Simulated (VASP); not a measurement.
# TaC (v.br) (Fm-3m) in VASP: single point with PBE

Aim: the single point of TaC (v.br) with PBE.

Everything below comes from runs of VASP 6.6.1. Logs are shortened: lines on timing, memory, paths and dates and some standing lists are left out, and cuts for length are marked.

### 1 The cell of the first run

Symmetry: Fm-3m, No. 225, cubic system. Conventional cell: a = 4.440 Å, b = 4.440 Å, c = 4.440 Å, α = 90.00°, β = 90.00°, γ = 90.00°. Ta (site symmetry m-3m) has 6 C at 2.22 Å within 2.9 Å. Within 2.9 Å of C (site symmetry m-3m) lie 6 Ta at 2.22 Å.

### 2 Single point, PBE

INCAR reads:

```
SYSTEM = TaC
PREC = Accurate
ENCUT = 600
EDIFF = 1E-6
ISMEAR = 0
SIGMA = 0.1
LREAL = .FALSE.
LASPH = .TRUE.
NELM = 120
ALGO = Normal
ISIF = 2
LWAVE = .FALSE.
LCHARG = .FALSE.
GGA = PE
NBANDS = 14
GGA_COMPAT = .FALSE.
```

KPOINTS reads:

```
Automatic mesh
0
G
  16 16 16
  0 0 0
```

POSCAR reads:

```
TaC
1.0
    0.0000000000      2.2200000000      2.2200000000
    2.2200000000      0.0000000000      2.2200000000
    2.2200000000      2.2200000000      0.0000000000
Ta C
1 1
Direct
    0.0000000000      0.0000000000      0.0000000000
    0.5000000000      0.5000000000      0.5000000000
```

Potentials or basis: VASP PAW PBE potentials, release 64 (Ta_pv, C).

On the command line:

```bash
$ cat potpaw_PBE.64/Ta_pv/POTCAR potpaw_PBE.64/C/POTCAR > POTCAR
$ mpirun -np 1 vasp_std > vasp.out
```

OUTCAR:

```text
SYSTEM = TaC
   PREC = Accurate
   ENCUT = 600
   EDIFF = 1E-6
   ISMEAR = 0
   LREAL = .FALSE.
   LASPH = .TRUE.
   NELM = 120
   ISIF = 2
   GGA = PE

 ion  position               nearest neighbor table
   1  0.000  0.000  0.000-   2 2.22   2 2.22   2 2.22   2 2.22   2 2.22   2 2.22
   2  0.500  0.500  0.500-   1 2.22   1 2.22   1 2.22   1 2.22   1 2.22   1 2.22

  LATTYP: Found a face centered cubic cell.
 ALAT       =     4.4400000000

  Lattice vectors:

 A1 = (   0.0000000000,   2.2200000000,   2.2200000000)
 A2 = (   2.2200000000,   0.0000000000,   2.2200000000)
 A3 = (   2.2200000000,   2.2200000000,   0.0000000000)

Analysis of symmetry for initial positions (statically):
=====================================================================
 Subroutine PRICEL returns:
 Original cell was already a primitive cell.

 Routine SETGRP: Setting up the symmetry group for a
 face centered cubic supercell.

 Subroutine GETGRP returns: Found 48 space group operations
 (whereof 48 operations were pure point group operations)
 out of a pool of 48 trial point group operations.

The static configuration has the point symmetry O_h .

Analysis of symmetry for dynamics (positions and initial velocities):
=====================================================================
 Subroutine PRICEL returns:
 Original cell was already a primitive cell.

 Routine SETGRP: Setting up the symmetry group for a
 face centered cubic supercell.

 Subroutine GETGRP returns: Found 48 space group operations
 (whereof 48 operations were pure point group operations)
 out of a pool of 48 trial point group operations.

The dynamic configuration has the point symmetry O_h .

 Subroutine INISYM returns: Found 48 space group operations
 (whereof 48 operations are pure point group operations),
 and found     1 'primitive' translations

----------------------------------------------------------------------------------------

                                     Primitive cell

  volume of cell :      21.8821

  direct lattice vectors                    reciprocal lattice vectors
     0.000000000  2.220000000  2.220000000    -0.225225225  0.225225225  0.225225225
     2.220000000  0.000000000  2.220000000     0.225225225 -0.225225225  0.225225225
     2.220000000  2.220000000  0.000000000     0.225225225  0.225225225 -0.225225225

  length of vectors
     3.139554108  3.139554108  3.139554108     0.390101533  0.390101533  0.390101533

  position of ions in fractional coordinates (direct lattice)
     0.000000000  0.000000000  0.000000000
     0.500000000  0.500000000  0.500000000

  ion indices of the primitive-cell ions
   primitive index   ion index
                 1           1
                 2           2

----------------------------------------------------------------------------------------

 KPOINTS: Automatic mesh

Automatic generation of k-mesh.
 Grid dimensions read from file:
 generate k-points for:   16   16   16

 Generating k-lattice:

  Cartesian coordinates                     Fractional coordinates (reciprocal lattice)
    -0.014076577  0.014076577  0.014076577     0.062500000  0.000000000  0.000000000
     0.014076577 -0.014076577  0.014076577     0.000000000  0.062500000  0.000000000
     0.014076577  0.014076577 -0.014076577     0.000000000  0.000000000  0.062500000

  Length of vectors
     0.024381346  0.024381346  0.024381346

  Shift w.r.t. Gamma in fractional coordinates (k-lattice)
     0.000000000  0.000000000  0.000000000

 Subroutine IBZKPT returns following result:
 ===========================================

 Found    145 irreducible k-points:

 Following reciprocal coordinates:
            Coordinates               Weight
  0.000000  0.000000  0.000000      1.000000
  0.062500  0.000000  0.000000      8.000000
  0.125000  0.000000  0.000000      8.000000
  0.187500  0.000000  0.000000      8.000000
  0.250000  0.000000  0.000000      8.000000
  0.312500  0.000000  0.000000      8.000000
[... 16 lines left out ...]
 -0.125000  0.062500  0.000000     24.000000
 -0.062500  0.062500  0.000000     12.000000
 [... further k-points ...]
   k-points           NKPTS =    145   k-points in BZ     NKDIM =    145   number of bands    NBANDS=     14
   number of dos      NEDOS =    301   number of ions     NIONS =      2
   total plane-waves  NPLWV =  21952
   dimension x,y,z NGX =    28 NGY =   28 NGZ =   28
   dimension x,y,z NGXF=    56 NGYF=   56 NGZF=   56
   ions per type =               1   1
   NGX,Y,Z   is equivalent  to a cutoff of  14.83, 14.83, 14.83 a.u.
   NGXF,Y,Z  is equivalent  to a cutoff of  29.65, 29.65, 29.65 a.u.
 SYSTEM =  TaC
   PREC   = accura    normal or accurate (medium, high low for compatibility)
   ISTART =      0    job   : 0-new  1-cont  2-samecut
   ICHARG =      2    charge: 1-file 2-atom 10-const
   ISPIN  =      1    spin polarized calculation?
   LNONCOLLINEAR =      F non collinear calculations
   LSORBIT =      F    spin-orbit coupling
   LASPH  =      T    aspherical Exc in radial PAW
   ENCUT  =  600.0 eV  44.10 Ry    6.64 a.u.   6.27  6.27  6.27*2*pi/ulx,y,z
   NELM   =    120;   NELMIN=  2; NELMDL= -5     # of ELM steps
   EDIFF  = 0.1E-05   stopping-criterion for ELM
   LREAL  =      F    real-space projection
   EDIFFG = 0.1E-04   stopping-criterion for IOM
   NSW    =      0    number of steps for IOM
   IBRION =     -1    ionic relax: 0-MD 1-quasi-New 2-CG
   NFREE  =      0    steps in history (QN), initial steepest desc. (CG)
   ISIF   =      2    stress and relaxation
   ISYM   =      2    0-nonsym 1-usesym 2-fastsym
   POTIM  = 0.5000    time-step for ionic-motion
   TEBEG  =    0.0;   TEEND  =   0.0 temperature during run
   PSTRESS=    0.0 pullay stress
   NELECT =      15.0000    total number of electrons
   NUPDOWN=      -1.0000    fix difference up-down
   EMIN   =  10.00;   EMAX   =-10.00  energy-range for DOS
   EFERMI =   0.00;   METHOD = LEGACY
   ISMEAR =     0;   SIGMA  =   0.10  broadening in eV -4-tet -1-fermi 0-gaus
   EFERMI_NEDOS =   21; number of points for ismear=-14 and -15
   IALGO  =     38    algorithm
   IMIX   =      4    mixing-type and parameters
     AMIX     =   0.40;   BMIX     =  1.00
     AMIX_MAG =   1.60;   BMIX_MAG =  1.00
  volume/ion in A,a.u.               =      10.94        73.83
  Fermi-wavevector in a.u.,A,eV,Ry     =   1.443474  2.727770 28.349330  2.083617
  Thomas-Fermi vector in A             =   2.561878
   LORBIT       =      0    0 simple, 1 ext, 2 COOP (PROOUT), +10 PAW based schemes
   GGA     = PE    functional components
   LHFCALC =     F    Hartree Fock is set to
   AEXX    =    0.0000 exact exchange contribution
   IVDW    =     0    specifies the selected vdW correction
   LEPSILON=     F    determine dielectric tensor
   LRPA    =     F    only Hartree local field effects (RPA)
 non-spin polarized calculation
 Gauss-broadening in eV      SIGMA  =   0.10
  energy-cutoff  :      600.00
  volume of cell :       21.88
 maximum number of plane-waves:       748
 NGX is ok and might be reduce to    28
   NGX = 13   NGY = 13   NGZ = 13

 number of electron      14.9999999 magnetization

 Free energy of the ion-electron system (eV)
  ---------------------------------------------------
  ext. energy  EPLUGINS =         0.00000000
  ---------------------------------------------------
  free energy    TOTEN  =       -22.19315983 eV

  energy without entropy =      -22.19155451  energy(sigma->0) =      -22.19235717

 E-fermi :   8.4770     XC(G=0): -13.2570

 val. band max:        8.4512831235   @ k =   0.4375   0.1875   0.0625
 cond. band min:       8.4990642343   @ k =   0.1250   0.0625   0.0000
 fundamental gap:      0.0477811107
 Fermi energy:         8.4769928802

 k-point     1 :       0.0000    0.0000    0.0000
  band No.  band energies     occupation
      1     -26.5399      2.00000
      2     -26.5399      2.00000
      3     -26.5399      2.00000
      4      -6.3908      2.00000
      5       7.1475      2.00000
      6       7.1475      2.00000
      7       7.1475      2.00000
      8       8.0145      2.00000
      9       8.0145      2.00000
     10       8.0145      2.00000
     11       9.1658      0.00000
     12       9.1658      0.00000
     13      15.1985      0.00000
     14      18.5615      0.00000

 k-point     2 :       0.0625    0.0000    0.0000
  band No.  band energies     occupation
      1     -26.5700      2.00000
      2     -26.5429      2.00000
      3     -26.5429      2.00000
      4      -6.2784      2.00000
      5       6.5413      2.00000
      6       6.8889      2.00000
      7       6.8889      2.00000
      8       7.6477      2.00000
      9       7.6477      2.00000
     10       8.3843      1.81024
     11      10.0138      0.00000
     12      10.0138      0.00000
     13      15.4153      0.00000
     14      18.8467      0.00000

 k-point     3 :       0.1250    0.0000    0.0000
  band No.  band energies     occupation
      1     -26.6548      2.00000
      2     -26.5514      2.00000
      3     -26.5514      2.00000
      4      -5.9502      2.00000
      5       5.5012      2.00000
      6       6.0095      2.00000
      7       6.0095      2.00000
      8       7.8218      2.00000
      9       7.8218      2.00000
     10       8.8088      0.00000
     11      11.3764      0.00000
     12      11.3764      0.00000
     13      15.9806      0.00000
     14      19.6367      0.00000

 k-point     4 :       0.1875    0.0000    0.0000
  band No.  band energies     occupation
      1     -26.7793      2.00000
      2     -26.5641      2.00000
      3     -26.5641      2.00000
      4      -5.4316      2.00000
      5       4.3652      2.00000
      6       5.1185      2.00000
      7       5.1185      2.00000
      8       8.2934      1.99059
      9       8.2934      1.99059
     10       9.1591      0.00000
     11      12.8518      0.00000
     12      12.8518      0.00000
     13      16.6791      0.00000
     14      20.6978      0.00000

 k-point     5 :       0.2500    0.0000    0.0000
  band No.  band energies     occupation
      1     -26.9225      2.00000
      2     -26.5790      2.00000
      3     -26.5790      2.00000
      4      -4.7603      2.00000
      5       3.2252      2.00000
      6       4.3568      2.00000
      7       4.3568      2.00000
      8       8.9365      0.00000
      9       8.9365      0.00000
     10       9.5460      0.00000
     11      14.3571      0.00000
[... 276 lines left out ...]
 k-point    22 :      -0.1875    0.0625    0.0000
  band No.  band energies     occupation
      1     -26.8312      2.00000
      2     -26.5985      2.00000
      3     -26.5592      2.00000
      4      -5.1444      2.00000
      5       3.8497      2.00000
      6       4.6170      2.00000
      7       4.9239      2.00000
      8       8.1428      2.00000
      9       8.9583      0.00000
     10       9.6133      0.00000
     11      12.4943      0.00000
     12      14.2033      0.00000
     13      17.0614      0.00000
     14      21.2040      0.00000

 k-point    23 :      -0.1250    0.0625    0.0000
  band No.  band energies     occupation
      1     -26.7040      2.00000
      2     -26.5795      2.00000
      3     -26.5480      2.00000
      4      -5.7073      2.00000
      5       4.9691      2.00000
      6       5.4236      2.00000
      7       5.5975      2.00000
      8       7.6313      2.00000
      9       8.5714      0.18172
     10       9.2146      0.00000
     11      11.1481      0.00000
     12      12.7113      0.00000
     13      16.4016      0.00000
     14      20.1904      0.00000

 k-point    24 :      -0.0625    0.0625    0.0000
  band No.  band energies     occupation
      1     -26.6115      2.00000
      2     -26.5600      2.00000
      3     -26.5422      2.00000
      4      -6.0953      2.00000
      5       6.0223      2.00000
      6       6.2116      2.00000
      7       6.3440      2.00000
      8       7.3183      2.00000
      9       8.2342      1.99940
     10       8.8194      0.00000
     11      10.1503      0.00000
     12      11.2847      0.00000
     13      15.7636      0.00000
     14      19.3001      0.00000

 [... further k-points ...]
[... 5 lines left out ...]
  --------------------------------------------------------------------------------------
  -------------------------------------------------------------------------------------
  Total        1.1991388      1.1991388      1.1991388      0.0000000     -0.0000000      0.0000000
  in kB       87.7993147     87.7993147     87.7993147      0.0000000     -0.0000000      0.0000000
  external PRESSURE =      87.7993147 kB  Pullay stress =       0.0000000 kB

 VOLUME and BASIS-vectors are now :
 -----------------------------------------------------------------------------
  energy-cutoff  :      600.00
  volume of cell :       21.88
      direct lattice vectors                 reciprocal lattice vectors
     0.000000000  2.220000000  2.220000000    -0.225225225  0.225225225  0.225225225
     2.220000000  0.000000000  2.220000000     0.225225225 -0.225225225  0.225225225
     2.220000000  2.220000000  0.000000000     0.225225225  0.225225225 -0.225225225

 POSITION                                       TOTAL-FORCE (eV/Angst)
 -----------------------------------------------------------------------------------
      0.00000      0.00000      0.00000        -0.000000      0.000000     -0.000000
      2.22000      2.22000      2.22000         0.000000     -0.000000      0.000000
 -----------------------------------------------------------------------------------
    total drift:                                0.000000      0.000000      0.000000

  FREE ENERGIE OF THE ION-ELECTRON SYSTEM (eV)
  ---------------------------------------------------
  free  energy   TOTEN  =       -22.1931598303 eV

  energy  without entropy=      -22.1915545067  energy(sigma->0) =      -22.19235717
```

It took 24 s on 1 thread of Intel Xeon 6975P-C (Granite Rapids), shared host; peak memory 0.2 GiB.

Results:

| Item | Value |
| --- | --- |
| Free energy | -22.1932 eV |
| Pressure | 8.8 GPa |

Levels at points of the mesh, in eV from the Fermi level:
```csv
k point,band 5,band 6,band 7,band 8,band 9,band 10,band 11,band 12
"(0.00, 0.00, 0.00)",-1.33,-1.33,-1.33,-0.46,-0.46,-0.46,0.69,0.69
"(0.50, 0.00, 0.00)",-8.78,-5.52,-5.52,2.79,2.79,3.79,5.46,10.11
"(0.50, 0.50, 0.00)",-4.60,-4.59,-1.75,-1.75,2.68,4.19,4.19,7.03
```

Caveat: spin-orbit coupling is left out, which moves the levels of the heavy elements.
